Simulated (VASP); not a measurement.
# BaTe (I4/mmm) in VASP: further runs

The runs below take BaTe through single point, with r2SCAN, HSE06.

All numbers are computed with VASP 6.6.1; they aren't measurements. Logs are shortened: lines on timing, memory, paths and dates and some standing lists are left out, and cuts for length are marked.

## 1. The cell of the first run

The structure is tetragonal, space group I4/mmm (No. 139). Conventional cell: a = 4.996 Å, b = 4.996 Å, c = 6.728 Å, α = 90.00°, β = 90.00°, γ = 90.00°. Within 4.4 Å of Ba (site symmetry 4/mmm) lie 6 Te at 3.36 to 3.53 Å. Within 4.4 Å of Te (site symmetry 4/mmm) lie 6 Ba at 3.36 to 3.53 Å.

## 2. Single point, r2SCAN (uniaxial z strain -4.8%)

Contents of POSCAR:

```
BaTe
1.0
    0.0000000000      3.5323868345      3.3638919825
    3.5323868345      0.0000000000      3.3638919825
    3.5323868345      3.5323868345      0.0000000000
Ba Te
1 1
Direct
    0.0000000000      0.0000000000      0.0000000000
    0.5000000000      0.5000000000      0.5000000000
```

Contents of INCAR.step1:

```
PREC     = Accurate       # precision mode
ENCUT    = 520            # plane-wave cutoff, eV
ISMEAR   = 0              # smearing method
SIGMA    = 0.01           # smearing width, eV
LREAL    = F              # projectors in reciprocal space
LASPH    = T              # aspherical terms in the spheres
NELM     = 60             # most SCF steps
NBANDS   = 15             # bands
GGA      = PE             # functional
ALGO     = Normal         # electronic algorithm
EDIFF    = 1E-4           # SCF threshold, eV
LWAVE    = T              # write WAVECAR
LCHARG   = F              # write CHGCAR
```

Contents of INCAR.step2:

```
PREC     = Accurate       # precision mode
ENCUT    = 520            # plane-wave cutoff, eV
EDIFF    = 1E-7           # SCF threshold, eV
ISMEAR   = 0              # smearing method
SIGMA    = 0.01           # smearing width, eV
LREAL    = F              # projectors in reciprocal space
LASPH    = T              # aspherical terms in the spheres
NELM     = 60             # most SCF steps
ALGO     = Normal         # electronic algorithm
ISIF     = 2              # what is computed and relaxed
LWAVE    = F              # write WAVECAR
LCHARG   = F              # write CHGCAR
METAGGA  = R2SCAN         # meta-GGA
LMIXTAU  = T            
NBANDS   = 15             # bands
ISTART   = 1
```

Contents of KPOINTS:

```
regular mesh
0
Gamma
  6 6 6
```

Potentials or basis: VASP PAW PBE potentials, release 64 (Ba_sv, Te).

Launch:

```
$ cat potpaw_PBE.64/Ba_sv/POTCAR potpaw_PBE.64/Te/POTCAR > POTCAR
$ cp INCAR.step1 INCAR
$ mpirun -np 1 vasp_std > vasp.out
$ cp INCAR.step2 INCAR
$ mpirun -np 1 vasp_std > vasp.out
```

OUTCAR:

```text
PREC = Accurate
   ENCUT = 520
   EDIFF = 1E-7
   ISMEAR = 0
   LREAL = F
   LASPH = T
   NELM = 60
   ISIF = 2
   METAGGA = R2SCAN
   ISTART = 1

 ion  position               nearest neighbor table
   1  0.000  0.000  0.000-   2 3.36   2 3.36   2 3.53   2 3.53   2 3.53   2 3.53
   2  0.500  0.500  0.500-   1 3.36   1 3.36   1 3.53   1 3.53   1 3.53   1 3.53

  LATTYP: Found a body centered tetragonal cell.
 ALAT       =     4.9955493689
 C/A-ratio  =     1.3467555755

  Lattice vectors:

 A1 = (   0.0000000000,  -3.5323868345,  -3.3638919825)
 A2 = (   0.0000000000,   3.5323868345,  -3.3638919825)
 A3 = (   3.5323868345,   0.0000000000,   3.3638919825)

Analysis of symmetry for initial positions (statically):
=====================================================================
 Subroutine PRICEL returns:
 Original cell was already a primitive cell.

 Routine SETGRP: Setting up the symmetry group for a
 body centered tetragonal supercell.

 Subroutine GETGRP returns: Found 16 space group operations
 (whereof 16 operations were pure point group operations)
 out of a pool of 16 trial point group operations.

The static configuration has the point symmetry D_4h.

Analysis of symmetry for dynamics (positions and initial velocities):
=====================================================================
 Subroutine PRICEL returns:
 Original cell was already a primitive cell.

 Routine SETGRP: Setting up the symmetry group for a
 body centered tetragonal supercell.

 Subroutine GETGRP returns: Found 16 space group operations
 (whereof 16 operations were pure point group operations)
 out of a pool of 16 trial point group operations.

The dynamic configuration has the point symmetry D_4h.

 Subroutine INISYM returns: Found 16 space group operations
 (whereof 16 operations are pure point group operations),
 and found     1 'primitive' translations

----------------------------------------------------------------------------------------

                                     Primitive cell

  volume of cell :      83.9477

  direct lattice vectors                    reciprocal lattice vectors
     0.000000000  3.532386835  3.363891983    -0.141547351  0.141547351  0.148637353
     3.532386835  0.000000000  3.363891983     0.141547351 -0.141547351  0.148637353
     3.532386835  3.532386835  0.000000000     0.141547351  0.141547351 -0.148637353

  length of vectors
     4.877860804  4.877860804  4.995549369     0.249327832  0.249327832  0.249327832

  position of ions in fractional coordinates (direct lattice)
     0.000000000  0.000000000  0.000000000
     0.500000000  0.500000000  0.500000000

  ion indices of the primitive-cell ions
   primitive index   ion index
                 1           1
                 2           2

----------------------------------------------------------------------------------------

 KPOINTS: regular mesh

Automatic generation of k-mesh.
 Grid dimensions read from file:
 generate k-points for:    6    6    6

 Generating k-lattice:

  Cartesian coordinates                     Fractional coordinates (reciprocal lattice)
    -0.023591225  0.023591225  0.024772892     0.166666667  0.000000000  0.000000000
     0.023591225 -0.023591225  0.024772892     0.000000000  0.166666667  0.000000000
     0.023591225  0.023591225 -0.024772892     0.000000000  0.000000000  0.166666667

  Length of vectors
     0.041554639  0.041554639  0.041554639

  Shift w.r.t. Gamma in fractional coordinates (k-lattice)
     0.000000000  0.000000000  0.000000000

 Subroutine IBZKPT returns following result:
 ===========================================

 Found     30 irreducible k-points:

 Following reciprocal coordinates:
            Coordinates               Weight
  0.000000  0.000000  0.000000      1.000000
  0.166667  0.000000  0.000000      8.000000
  0.333333  0.000000  0.000000      8.000000
  0.500000  0.000000  0.000000      4.000000
  0.166667  0.166667  0.000000      2.000000
  0.333333  0.166667  0.000000      8.000000
[... 16 lines left out ...]
  0.333333  0.000000  0.333333      4.000000
  0.500000  0.000000  0.333333     16.000000
 [... further k-points ...]
   k-points           NKPTS =     30   k-points in BZ     NKDIM =     30   number of bands    NBANDS=     15
   number of dos      NEDOS =    301   number of ions     NIONS =      2
   total plane-waves  NPLWV =  51840
   dimension x,y,z NGX =    36 NGY =   36 NGZ =   40
   dimension x,y,z NGXF=    72 NGYF=   72 NGZF=   80
   ions per type =               1   1
   NGX,Y,Z   is equivalent  to a cutoff of  12.27, 12.27, 13.31 a.u.
   NGXF,Y,Z  is equivalent  to a cutoff of  24.54, 24.54, 26.62 a.u.
 SYSTEM =  unknown system
   PREC   = accura    normal or accurate (medium, high low for compatibility)
   ISTART =      1    job   : 0-new  1-cont  2-samecut
   ICHARG =      0    charge: 1-file 2-atom 10-const
   ISPIN  =      1    spin polarized calculation?
[... 29 lines left out ...]
   LORBIT       =      0    0 simple, 1 ext, 2 COOP (PROOUT), +10 PAW based schemes
   METAGGA = R2SCAN    functional components
   LHFCALC =     F    Hartree Fock is set to
   AEXX    =    0.0000 exact exchange contribution
   IVDW    =     0    specifies the selected vdW correction
   LEPSILON=     F    determine dielectric tensor
   LRPA    =     F    only Hartree local field effects (RPA)
 non-spin polarized calculation
 Gauss-broadening in eV      SIGMA  =   0.01
  energy-cutoff  :      520.00
  volume of cell :       83.95
 maximum number of plane-waves:      2288
   NGX = 19   NGY = 19   NGZ = 19

 number of electron      16.0000000 magnetization

 Free energy of the ion-electron system (eV)
  ---------------------------------------------------
  ext. energy  EPLUGINS =         0.00000000
  ---------------------------------------------------
  free energy    TOTEN  =       -55.96171526 eV

  energy without entropy =      -55.96171526  energy(sigma->0) =      -55.96171526

 E-fermi :   2.4215     XC(G=0):  -8.7167

 val. band max:        2.3170328889   @ k =   0.0000   0.0000   0.0000
 cond. band min:       4.0160857044   @ k =   0.5000   0.5000   0.0000
 fundamental gap:      1.6990528155
 Fermi energy:         2.4215104628

 k-point     1 :       0.0000    0.0000    0.0000
  band No.  band energies     occupation
      1     -25.5435      2.00000
      2     -10.2939      2.00000
      3     -10.2772      2.00000
      4     -10.2772      2.00000
      5      -7.6676      2.00000
      6       2.1544      2.00000
      7       2.1544      2.00000
      8       2.3170      2.00000
      9       5.4322      0.00000
     10       5.4322      0.00000
     11       5.6876      0.00000
     12       5.7450      0.00000
     13       6.1289      0.00000
     14       6.5680      0.00000
     15       9.7232      0.00000

 k-point     2 :       0.1667    0.0000    0.0000
  band No.  band energies     occupation
      1     -25.5395      2.00000
      2     -10.4301      2.00000
      3     -10.2854      2.00000
      4     -10.2832      2.00000
      5      -7.4379      2.00000
      6       1.4190      2.00000
      7       1.7856      2.00000
      8       1.8547      2.00000
      9       5.5935      0.00000
     10       5.8201      0.00000
     11       5.9881      0.00000
     12       6.6604      0.00000
     13       6.8883      0.00000
     14       7.4813      0.00000
     15      10.6044      0.00000

 k-point     3 :       0.3333    0.0000    0.0000
  band No.  band energies     occupation
      1     -25.5314      2.00000
      2     -10.6729      2.00000
      3     -10.2951      2.00000
      4     -10.2843      2.00000
      5      -7.0096      2.00000
      6       0.3530      2.00000
      7       1.2493      2.00000
      8       1.2539      2.00000
      9       6.0660      0.00000
     10       6.8079      0.00000
     11       6.8391      0.00000
     12       8.1134      0.00000
     13       8.5844      0.00000
     14       9.1197      0.00000
     15      11.0051      0.00000
[... 343 lines left out ...]
 k-point    23 :       0.3333    0.0000    0.3333
  band No.  band energies     occupation
      1     -25.5284      2.00000
      2     -10.5018      2.00000
      3     -10.3687      2.00000
      4     -10.3302      2.00000
      5      -7.3557      2.00000
      6       0.6611      2.00000
      7       1.8264      2.00000
      8       1.9606      2.00000
      9       4.2945      0.00000
     10       6.7321      0.00000
     11       7.3990      0.00000
     12       7.9579      0.00000
     13       8.0453      0.00000
     14       9.8551      0.00000
     15      10.9688      0.00000

 k-point    24 :       0.5000    0.0000    0.3333
  band No.  band energies     occupation
      1     -25.5244      2.00000
      2     -10.5330      2.00000
      3     -10.4122      2.00000
      4     -10.3441      2.00000
      5      -7.2828      2.00000
      6       0.8366      2.00000
      7       1.3824      2.00000
      8       1.6323      2.00000
      9       4.6727      0.00000
     10       7.5571      0.00000
     11       8.0338      0.00000
     12       8.3482      0.00000
     13       8.3731      0.00000
     14       8.7098      0.00000
     15      10.5010      0.00000

 [... further k-points ...]
[... 5 lines left out ...]
  --------------------------------------------------------------------------------------
  -------------------------------------------------------------------------------------
  Total        0.4023803      0.4023803      2.7592898      0.0000000      0.0000000      0.0000000
  in kB        7.6796030      7.6796030     52.6622428      0.0000000      0.0000000      0.0000000
  external PRESSURE =      22.6738163 kB  Pullay stress =       0.0000000 kB

 VOLUME and BASIS-vectors are now :
 -----------------------------------------------------------------------------
  energy-cutoff  :      520.00
  volume of cell :       83.95
      direct lattice vectors                 reciprocal lattice vectors
     0.000000000  3.532386835  3.363891983    -0.141547351  0.141547351  0.148637353
     3.532386835  0.000000000  3.363891983     0.141547351 -0.141547351  0.148637353
     3.532386835  3.532386835  0.000000000     0.141547351  0.141547351 -0.148637353

 POSITION                                       TOTAL-FORCE (eV/Angst)
 -----------------------------------------------------------------------------------
      0.00000      0.00000      0.00000         0.000000     -0.000000      0.000000
      3.53239      3.53239      3.36389        -0.000000      0.000000      0.000000
 -----------------------------------------------------------------------------------
    total drift:                                0.000000      0.000000      0.000000

  FREE ENERGIE OF THE ION-ELECTRON SYSTEM (eV)
  ---------------------------------------------------
  free  energy   TOTEN  =       -55.9617152612 eV

  energy  without entropy=      -55.9617152612  energy(sigma->0) =      -55.96171526
```

It took 1.9 min on 1 thread of AMD EPYC 9R14 (Zen 4), shared host; peak memory 0.22 GiB.

Results:

```yaml
Free_energy: -55.9617 eV
Pressure: 2.3 GPa
Band_gap_on_the_k_mesh: 1.70 eV (least direct gap 2.10 eV)
```

Levels at points of the mesh, in eV from the valence-band top:
| k point | band 4 | band 5 | band 6 | band 7 | band 8 | band 9 | band 10 | band 11 | band 12 | band 13 |
| --- | --- | --- | --- | --- | --- | --- | --- | --- | --- | --- |
| (0.00, 0.00, 0.00) | -12.59 | -9.98 | -0.16 | -0.16 | 0.00 | 3.12 | 3.12 | 3.37 | 3.43 | 3.81 |
| (0.50, 0.00, 0.00) | -12.60 | -9.12 | -2.40 | -1.30 | -1.28 | 4.56 | 5.17 | 5.33 | 5.43 | 7.27 |
| (0.50, 0.50, 0.00) | -12.70 | -9.76 | -1.09 | -0.59 | -0.59 | 1.70 | 4.95 | 5.32 | 6.17 | 6.17 |
| (0.50, 0.00, 0.50) | -12.67 | -9.77 | -1.34 | -0.51 | -0.38 | 1.72 | 4.73 | 5.49 | 6.09 | 6.18 |

Caveat: the cell differs from its parent crystal (uniaxial z strain -4.8%); the PAW data sets were made with another functional, which shifts forces and pressure a little; spin-orbit coupling is left out, which moves the levels of the heavy elements.

## 3. Single point, r2SCAN (epitaxial xy strain +6.0%)

Contents of POSCAR:

```
BaTe
1.0
    0.0000000000      3.7432703285      3.4777293762
    3.7432703285      0.0000000000      3.4777293762
    3.7432703285      3.7432703285      0.0000000000
Ba Te
1 1
Direct
    0.0000000000      0.0000000000      0.0000000000
    0.5000000000      0.5000000000      0.5000000000
```

Contents of INCAR.step1:

```
  ALGO = Normal
  EDIFF = 1E-4
  ENCUT = 520
  GGA = PE
  ISMEAR = 0
  LASPH = T
  LCHARG = F
  LREAL = F
  LWAVE = T
  NBANDS = 15
  NELM = 80
  PREC = Accurate
  SIGMA = 0.01
```

Contents of INCAR.step2:

```
  ALGO = Normal
  EDIFF = 1E-6
  ENCUT = 520
  ISIF = 2
  ISMEAR = 0
  ISTART = 1
  LASPH = T
  LCHARG = F
  LMIXTAU = T
  LREAL = F
  LWAVE = F
  METAGGA = R2SCAN
  NBANDS = 15
  NELM = 80
  PREC = Accurate
  SIGMA = 0.01
```

Contents of KPOINTS:

```
k-points
0
Gamma
  6 6 6
```

Potentials or basis: VASP PAW PBE potentials, release 64 (Ba_sv, Te).

Launch:

```
$ cat potpaw_PBE.64/Ba_sv/POTCAR potpaw_PBE.64/Te/POTCAR > POTCAR
$ cp INCAR.step1 INCAR
$ mpirun -np 1 vasp_std > vasp.out
$ cp INCAR.step2 INCAR
$ mpirun -np 1 vasp_std > vasp.out
```

It took 2.5 min on 1 thread of AMD EPYC 9R14 (Zen 4), shared host; peak memory 0.25 GiB.

The run converged. Its results:

```yaml
Free_energy: -55.9166 eV
Pressure: -1.9 GPa
Band_gap_on_the_k_mesh: 2.00 eV (least direct gap 2.40 eV)
```

Stress tensor (GPa, compression positive):
```
-3.03  0.00  0.00
 0.00 -3.03  0.00
 0.00  0.00  0.39
```

Levels at points of the mesh, in eV from the valence-band top:
| k point | band 4 | band 5 | band 6 | band 7 | band 8 | band 9 | band 10 | band 11 | band 12 | band 13 |
| --- | --- | --- | --- | --- | --- | --- | --- | --- | --- | --- |
| (0.00, 0.00, 0.00) | -12.95 | -9.65 | -0.12 | -0.12 | 0.00 | 2.83 | 3.17 | 3.17 | 3.57 | 3.73 |
| (0.50, 0.00, 0.00) | -12.95 | -9.15 | -1.99 | -1.01 | -0.97 | 4.33 | 4.81 | 5.02 | 5.13 | 6.81 |
| (0.50, 0.50, 0.00) | -13.02 | -9.46 | -1.00 | -0.57 | -0.57 | 2.00 | 4.70 | 4.75 | 5.65 | 5.65 |
| (0.50, 0.00, 0.50) | -12.99 | -9.48 | -1.24 | -0.43 | -0.37 | 2.03 | 4.35 | 5.01 | 5.54 | 5.55 |

Caveat: the cell differs from its parent crystal (epitaxial xy strain +6.0%); the PAW data sets were made with another functional, which shifts forces and pressure a little; spin-orbit coupling is left out, which moves the levels of the heavy elements.

## 4. Single point, HSE06 (uniaxial z strain -4.8%)

Contents of POSCAR:

```
BaTe
1.0
    0.0000000000      3.5323868345      3.3638919825
    3.5323868345      0.0000000000      3.3638919825
    3.5323868345      3.5323868345      0.0000000000
Ba Te
1 1
Direct
    0.0000000000      0.0000000000      0.0000000000
    0.5000000000      0.5000000000      0.5000000000
```

Contents of INCAR.step1:

```
PREC     = Accurate       # precision mode
ENCUT    = 520            # plane-wave cutoff, eV
EDIFF    = 1E-5           # SCF threshold, eV
ISMEAR   = 0              # smearing method
SIGMA    = 0.01           # smearing width, eV
LREAL    = False          # projectors in reciprocal space
LASPH    = True           # aspherical terms in the spheres
NELM     = 80             # most SCF steps
ALGO     = Normal         # electronic algorithm
ISIF     = 2              # what is computed and relaxed
LWAVE    = True           # write WAVECAR
NBANDS   = 15             # bands
GGA      = PE             # functional
```

Contents of INCAR.step2:

```
PREC     = Accurate       # precision mode
ENCUT    = 520            # plane-wave cutoff, eV
EDIFF    = 1E-7           # SCF threshold, eV
ISMEAR   = 0              # smearing method
SIGMA    = 0.01           # smearing width, eV
LREAL    = False          # projectors in reciprocal space
LASPH    = True           # aspherical terms in the spheres
NELM     = 80             # most SCF steps
ALGO     = Normal         # electronic algorithm
ISIF     = 2              # what is computed and relaxed
LWAVE    = False          # write WAVECAR
LCHARG   = True           # write CHGCAR
GGA      = PE             # functional
LHFCALC  = True           # exact exchange
HFSCREEN = 0.2079         # screening, 1/A
PRECFOCK = Normal       
LELF     = True           # ELF
LVHAR    = True         
NBANDS   = 15             # bands
ISTART   = 1
```

Contents of KPOINTS:

```
Automatic mesh
0
Gamma
  4 4 4
```

Launch:

```
$ cat potpaw_PBE.64/Ba_sv/POTCAR potpaw_PBE.64/Te/POTCAR > POTCAR
$ cp INCAR.step1 INCAR
$ mpirun -np 1 vasp_std > vasp.out
$ cp INCAR.step2 INCAR
$ mpirun -np 1 vasp_std > vasp.out
```

Run time: 11 min. Hardware: 1 thread of AMD EPYC 9R14 (Zen 4), shared host; peak memory 0.31 GiB.

The run converged. Its results:

* Free energy: -9.7457 eV
* Pressure: 1.9 GPa
* Band gap on the k mesh: 2.08 eV (least direct gap 2.51 eV)

Stress tensor (GPa, compression positive):
```
0.47 0.00 0.00
0.00 0.47 0.00
0.00 0.00 4.66
```

Levels at points of the mesh, in eV from the valence-band top:
```tsv
k point	band 5	band 6	band 7	band 8	band 9	band 10	band 11	band 12
(0.00, 0.00, 0.00)	-10.55	-0.15	-0.15	0.00	3.51	3.55	3.55	3.88
(0.50, 0.00, 0.00)	-9.59	-2.58	-1.37	-1.34	4.84	5.69	5.86	5.96
(0.50, 0.50, 0.00)	-10.29	-1.21	-0.62	-0.62	2.08	5.39	5.48	6.73
(0.50, 0.00, 0.50)	-10.31	-1.44	-0.53	-0.42	2.09	5.11	5.69	6.58
```

Caveat: the cell differs from its parent crystal (uniaxial z strain -4.8%); the PAW data sets were made with another functional, which shifts forces and pressure a little; spin-orbit coupling is left out, which moves the levels of the heavy elements. A k mesh can miss the band edges.

## 5. Overview

| level | cell | k mesh | grid for exact exchange (PRECFOCK) | share of exact exchange | screening parameter | gap on the mesh (eV) | pressure (GPa) |
| --- | --- | --- | --- | --- | --- | --- | --- |
| r2SCAN | a = 4.878, b = 4.878, c = 4.996 Å, angles 59.2, 59.2, 61.6°, 2 atoms | 6 × 6 × 6 | - | - | - | 1.70 | 2.3 |
| r2SCAN | a = 5.109, b = 5.109, c = 5.294 Å, angles 58.8, 58.8, 62.4°, 2 atoms | 6 × 6 × 6 | - | - | - | 2.00 | -1.9 |
| HSE06 | a = 4.878, b = 4.878, c = 4.996 Å, angles 59.2, 59.2, 61.6°, 2 atoms | 4 × 4 × 4 | Normal | 0.25 | 0.2079 1/Å | 2.08 | 1.9 |

Alike in all rows: task single point; potentials or basis VASP PAW PBE potentials, release 64 (Ba_sv, Te); no spin polarisation; cutoff (eV) 520; smearing gaussian 0.01 eV.

Caveats: the PAW data sets were made with another functional, which shifts forces and pressure a little; spin-orbit coupling is left out, which moves the levels of the heavy elements.

Total energies depend on the potentials used, so only differences within one code and one set of settings carry meaning.
